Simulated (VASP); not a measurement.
# Cs5Yb (F-43m) in VASP: single point with PBE

Aim: the single point of Cs5Yb with PBE.

Everything below comes from runs of VASP 6.6.1. Logs are shortened: lines on timing, memory, paths and dates and some standing lists are left out, and cuts for length are marked.

## (1) The cell of the first run

The structure is cubic, space group F-43m (No. 216). The conventional cell has a = 10.331 Å, b = 10.331 Å, c = 10.331 Å, α = 90.00°, β = 90.00°, γ = 90.00°. Cs (site symmetry 3m) has 9 Cs at 3.65 to 4.28 Å and 3 Yb at 4.28 Å within 4.8 Å. Within 5.6 Å of Cs (site symmetry -43m) lie 12 Cs at 4.28 Å and 4 Yb at 4.47 Å. Within 5.6 Å of Yb (site symmetry -43m) lie 16 Cs at 4.28 to 4.47 Å.

## (2) Single point, PBE

File INCAR:

```
SYSTEM = Cs5Yb
ALGO = Normal ; EDIFF = 1E-7
ENCUT = 520 ; GGA = PE
ISIF = 2 ; ISMEAR = 0
LASPH = .True. ; LCHARG = .True.
LELF = .True. ; LREAL = .False.
LVHAR = .True. ; LWAVE = .False.
NBANDS = 44 ; NELM = 100
PREC = Accurate ; SIGMA = 0.1
```

File KPOINTS:

```
k-points
0
Gamma
  4 4 4
  0 0 0
```

File POSCAR:

```
Cs5Yb
1.0
    0.0000000000      5.1653915800      5.1653915800
    5.1653915800      0.0000000000      5.1653915800
    5.1653915800      5.1653915800      0.0000000000
Cs Yb
5 1
Direct
    0.1250000000      0.6250000000      0.6250000000
    0.6250000000      0.6250000000      0.6250000000
    0.6250000000      0.1250000000      0.6250000000
    0.6250000000      0.6250000000      0.1250000000
    0.2500000000      0.2500000000      0.2500000000
    0.0000000000      0.0000000000      0.0000000000
```

Potentials or basis: VASP PAW PBE potentials, release 64 (Cs_sv, Yb).

Started as:

```console
> cat potpaw_PBE.64/Cs_sv/POTCAR potpaw_PBE.64/Yb/POTCAR > POTCAR
> mpirun -np 1 vasp_std > vasp.out
```

OUTCAR:

```text
SYSTEM = Cs5Yb
   EDIFF = 1E-7
   ENCUT = 520
   GGA = PE
   ISIF = 2
   ISMEAR = 0
   LASPH = .True.
   LREAL = .False.
   NELM = 100
   PREC = Accurate

 ion  position               nearest neighbor table
   1  0.125  0.625  0.625-
   2  0.625  0.625  0.625-
   3  0.625  0.125  0.625-
   4  0.625  0.625  0.125-
   5  0.250  0.250  0.250-
   6  0.000  0.000  0.000-

  LATTYP: Found a face centered cubic cell.
 ALAT       =    10.3307831600

  Lattice vectors:

 A1 = (   0.0000000000,   5.1653915800,   5.1653915800)
 A2 = (   5.1653915800,   0.0000000000,   5.1653915800)
 A3 = (   5.1653915800,   5.1653915800,   0.0000000000)

Analysis of symmetry for initial positions (statically):
=====================================================================
 Subroutine PRICEL returns:
 Original cell was already a primitive cell.

 Routine SETGRP: Setting up the symmetry group for a
 face centered cubic supercell.

 Subroutine GETGRP returns: Found 24 space group operations
 (whereof 24 operations were pure point group operations)
 out of a pool of 48 trial point group operations.

The static configuration has the point symmetry T_d .

Analysis of symmetry for dynamics (positions and initial velocities):
=====================================================================
 Subroutine PRICEL returns:
 Original cell was already a primitive cell.

 Routine SETGRP: Setting up the symmetry group for a
 face centered cubic supercell.

 Subroutine GETGRP returns: Found 24 space group operations
 (whereof 24 operations were pure point group operations)
 out of a pool of 48 trial point group operations.

The dynamic configuration has the point symmetry T_d .

 Subroutine INISYM returns: Found 24 space group operations
 (whereof 24 operations are pure point group operations),
 and found     1 'primitive' translations

----------------------------------------------------------------------------------------

                                     Primitive cell

  volume of cell :     275.6384

  direct lattice vectors                    reciprocal lattice vectors
     0.000000000  5.165391580  5.165391580    -0.096798082  0.096798082  0.096798082
     5.165391580  0.000000000  5.165391580     0.096798082 -0.096798082  0.096798082
     5.165391580  5.165391580  0.000000000     0.096798082  0.096798082 -0.096798082

  length of vectors
     7.304966827  7.304966827  7.304966827     0.167659197  0.167659197  0.167659197

  position of ions in fractional coordinates (direct lattice)
     0.125000000  0.625000000  0.625000000
     0.625000000  0.625000000  0.625000000
     0.625000000  0.125000000  0.625000000
     0.625000000  0.625000000  0.125000000
     0.250000000  0.250000000  0.250000000
     0.000000000  0.000000000  0.000000000

  ion indices of the primitive-cell ions
   primitive index   ion index
                 1           1
                 2           2
                 3           3
                 4           4
                 5           5
                 6           6

----------------------------------------------------------------------------------------

 KPOINTS: k-points

Automatic generation of k-mesh.
 Grid dimensions read from file:
 generate k-points for:    4    4    4

 Generating k-lattice:

  Cartesian coordinates                     Fractional coordinates (reciprocal lattice)
    -0.024199521  0.024199521  0.024199521     0.250000000  0.000000000  0.000000000
     0.024199521 -0.024199521  0.024199521     0.000000000  0.250000000  0.000000000
     0.024199521  0.024199521 -0.024199521     0.000000000  0.000000000  0.250000000

  Length of vectors
     0.041914799  0.041914799  0.041914799

  Shift w.r.t. Gamma in fractional coordinates (k-lattice)
     0.000000000  0.000000000  0.000000000

 Subroutine IBZKPT returns following result:
 ===========================================

 Found      8 irreducible k-points:

 Following reciprocal coordinates:
            Coordinates               Weight
  0.000000  0.000000  0.000000      1.000000
  0.250000  0.000000  0.000000      8.000000
  0.500000  0.000000  0.000000      4.000000
  0.250000  0.250000  0.000000      6.000000
  0.500000  0.250000  0.000000     24.000000
 -0.250000  0.250000  0.000000     12.000000
  0.500000  0.500000  0.000000      3.000000
 -0.250000  0.500000  0.250000      6.000000
   k-points           NKPTS =      8   k-points in BZ     NKDIM =      8   number of bands    NBANDS=     44
   number of dos      NEDOS =    301   number of ions     NIONS =      6
   total plane-waves  NPLWV = 157464
   dimension x,y,z NGX =    54 NGY =   54 NGZ =   54
   dimension x,y,z NGXF=   108 NGYF=  108 NGZF=  108
   ions per type =               5   1
   NGX,Y,Z   is equivalent  to a cutoff of  12.29, 12.29, 12.29 a.u.
   NGXF,Y,Z  is equivalent  to a cutoff of  24.58, 24.58, 24.58 a.u.
 SYSTEM =  Cs5Yb
   PREC   = accura    normal or accurate (medium, high low for compatibility)
   ISTART =      0    job   : 0-new  1-cont  2-samecut
   ICHARG =      2    charge: 1-file 2-atom 10-const
   ISPIN  =      1    spin polarized calculation?
   LNONCOLLINEAR =      F non collinear calculations
   LSORBIT =      F    spin-orbit coupling
   LASPH  =      T    aspherical Exc in radial PAW
   ENCUT  =  520.0 eV  38.22 Ry    6.18 a.u.  13.58 13.58 13.58*2*pi/ulx,y,z
   NELM   =    100;   NELMIN=  2; NELMDL= -5     # of ELM steps
   EDIFF  = 0.1E-06   stopping-criterion for ELM
   LREAL  =      F    real-space projection
   EDIFFG = 0.1E-05   stopping-criterion for IOM
   NSW    =      0    number of steps for IOM
   IBRION =     -1    ionic relax: 0-MD 1-quasi-New 2-CG
   NFREE  =      0    steps in history (QN), initial steepest desc. (CG)
   ISIF   =      2    stress and relaxation
   ISYM   =      2    0-nonsym 1-usesym 2-fastsym
   POTIM  = 0.5000    time-step for ionic-motion
   TEBEG  =    0.0;   TEEND  =   0.0 temperature during run
   PSTRESS=    0.0 pullay stress
   NELECT =      69.0000    total number of electrons
   NUPDOWN=      -1.0000    fix difference up-down
   EMIN   =  10.00;   EMAX   =-10.00  energy-range for DOS
   EFERMI =   0.00;   METHOD = LEGACY
   ISMEAR =     0;   SIGMA  =   0.10  broadening in eV -4-tet -1-fermi 0-gaus
   EFERMI_NEDOS =   21; number of points for ismear=-14 and -15
   IALGO  =     38    algorithm
   IMIX   =      4    mixing-type and parameters
     AMIX     =   0.40;   BMIX     =  1.00
     AMIX_MAG =   1.60;   BMIX_MAG =  1.00
  volume/ion in A,a.u.               =      45.94       310.02
  Fermi-wavevector in a.u.,A,eV,Ry     =   1.031758  1.949740 14.483743  1.064525
  Thomas-Fermi vector in A             =   2.165922
   LORBIT       =      0    0 simple, 1 ext, 2 COOP (PROOUT), +10 PAW based schemes
   GGA     = PE    functional components
   LHFCALC =     F    Hartree Fock is set to
   AEXX    =    0.0000 exact exchange contribution
   IVDW    =     0    specifies the selected vdW correction
   LEPSILON=     F    determine dielectric tensor
   LRPA    =     F    only Hartree local field effects (RPA)
 non-spin polarized calculation
 Gauss-broadening in eV      SIGMA  =   0.10
  energy-cutoff  :      520.00
  volume of cell :      275.64
 maximum number of plane-waves:      7456
   NGX = 27   NGY = 27   NGZ = 27

 number of electron      68.9999988 magnetization

 Free energy of the ion-electron system (eV)
  ---------------------------------------------------
  ext. energy  EPLUGINS =         0.00000000
  ---------------------------------------------------
  free energy    TOTEN  =        -3.16440874 eV

  energy without entropy =       -3.11239926  energy(sigma->0) =       -3.13840400

 E-fermi :   3.4921     XC(G=0):  -8.3825

 val. band max:        3.4804246178   @ k =   0.2500   0.2500   0.0000
 cond. band min:       3.5207041353   @ k =  -0.2500   0.2500   0.0000
 fundamental gap:      0.0402795175
 Fermi energy:         3.4921170046

 k-point     1 :       0.0000    0.0000    0.0000
  band No.  band energies     occupation
      1     -48.6041      2.00000
      2     -21.0341      2.00000
      3     -21.0341      2.00000
      4     -21.0341      2.00000
      5     -20.7217      2.00000
      6     -20.2367      2.00000
[... 36 lines left out ...]
     43       5.1234      0.00000
     44       5.6128      0.00000

 k-point     2 :       0.2500    0.0000    0.0000
  band No.  band energies     occupation
      1     -48.6041      2.00000
      2     -21.0356      2.00000
      3     -21.0342      2.00000
      4     -21.0342      2.00000
      5     -20.6723      2.00000
      6     -20.2921      2.00000
[... 36 lines left out ...]
     43       5.1426      0.00000
     44       5.1426      0.00000

 k-point     3 :       0.5000    0.0000    0.0000
  band No.  band energies     occupation
      1     -48.6041      2.00000
      2     -21.0369      2.00000
      3     -21.0342      2.00000
      4     -21.0342      2.00000
      5     -20.6020      2.00000
      6     -20.3686      2.00000
[... 36 lines left out ...]
     43       5.1273      0.00000
     44       5.5697      0.00000

 k-point     4 :       0.2500    0.2500    0.0000
  band No.  band energies     occupation
      1     -48.6041      2.00000
      2     -21.0355      2.00000
      3     -21.0344      2.00000
      4     -21.0344      2.00000
      5     -20.6533      2.00000
      6     -20.3127      2.00000
[... 36 lines left out ...]
     43       5.2290      0.00000
     44       5.2933      0.00000

 k-point     5 :       0.5000    0.2500    0.0000
  band No.  band energies     occupation
      1     -48.6041      2.00000
      2     -21.0362      2.00000
      3     -21.0346      2.00000
      4     -21.0344      2.00000
      5     -20.5695      2.00000
      6     -20.4019      2.00000
[... 36 lines left out ...]
     43       5.0898      0.00000
     44       5.1882      0.00000

 k-point     6 :      -0.2500    0.2500    0.0000
  band No.  band energies     occupation
      1     -48.6041      2.00000
      2     -21.0361      2.00000
      3     -21.0347      2.00000
      4     -21.0342      2.00000
      5     -20.6038      2.00000
      6     -20.3654      2.00000
[... 36 lines left out ...]
     43       5.0964      0.00000
     44       5.2325      0.00000

 k-point     7 :       0.5000    0.5000    0.0000
  band No.  band energies     occupation
      1     -48.6041      2.00000
      2     -21.0360      2.00000
      3     -21.0346      2.00000
      4     -21.0346      2.00000
      5     -20.4902      2.00000
      6     -20.4838      2.00000
[... 36 lines left out ...]
     43       5.0702      0.00000
     44       5.0702      0.00000

 k-point     8 :      -0.2500    0.5000    0.2500
  band No.  band energies     occupation
      1     -48.6041      2.00000
      2     -21.0358      2.00000
      3     -21.0347      2.00000
      4     -21.0347      2.00000
      5     -20.4894      2.00000
      6     -20.4832      2.00000
[... 36 lines left out ...]
     43       4.9886      0.00000
     44       5.0640      0.00000

------------------------ aborting loop because EDIFF is reached ----------------------------------------

  FORCE on cell =-STRESS in cart. coord.  units (eV):
  Direction    XX          YY          ZZ          XY          YZ          ZX
  --------------------------------------------------------------------------------------
  -------------------------------------------------------------------------------------
  Total        8.8782792      8.8782792      8.8782792      0.0000000     -0.0000000      0.0000000
  in kB       51.6059330     51.6059330     51.6059330      0.0000000     -0.0000000      0.0000000
  external PRESSURE =      51.6059330 kB  Pullay stress =       0.0000000 kB

 VOLUME and BASIS-vectors are now :
 -----------------------------------------------------------------------------
  energy-cutoff  :      520.00
  volume of cell :      275.64
      direct lattice vectors                 reciprocal lattice vectors
     0.000000000  5.165391580  5.165391580    -0.096798082  0.096798082  0.096798082
     5.165391580  0.000000000  5.165391580     0.096798082 -0.096798082  0.096798082
     5.165391580  5.165391580  0.000000000     0.096798082  0.096798082 -0.096798082

 POSITION                                       TOTAL-FORCE (eV/Angst)
 -----------------------------------------------------------------------------------
      6.45674      3.87404      3.87404        -0.019528      0.019528      0.019528
      6.45674      6.45674      6.45674        -0.019528     -0.019528     -0.019528
      3.87404      6.45674      3.87404         0.019528     -0.019528      0.019528
      3.87404      3.87404      6.45674         0.019528      0.019528     -0.019528
      2.58270      2.58270      2.58270        -0.000000     -0.000000      0.000000
      0.00000      0.00000      0.00000        -0.000000     -0.000000     -0.000000
 -----------------------------------------------------------------------------------
    total drift:                                0.000000      0.000000      0.000000

  FREE ENERGIE OF THE ION-ELECTRON SYSTEM (eV)
  ---------------------------------------------------
  free  energy   TOTEN  =        -3.1644087374 eV

  energy  without entropy=       -3.1123992598  energy(sigma->0) =       -3.13840400
```

Wall time 4.2 min (1 thread of Intel Xeon Platinum 8488C (Sapphire Rapids), shared host); peak memory 0.43 GiB.

Results:

```
Free energy : -3.1644 eV
Pressure    : 5.2 GPa
```

Caveat: spin-orbit coupling is left out, which moves the levels of the heavy elements; without U or exact exchange the f levels are misplaced, which can close gaps and shift moments and volumes.
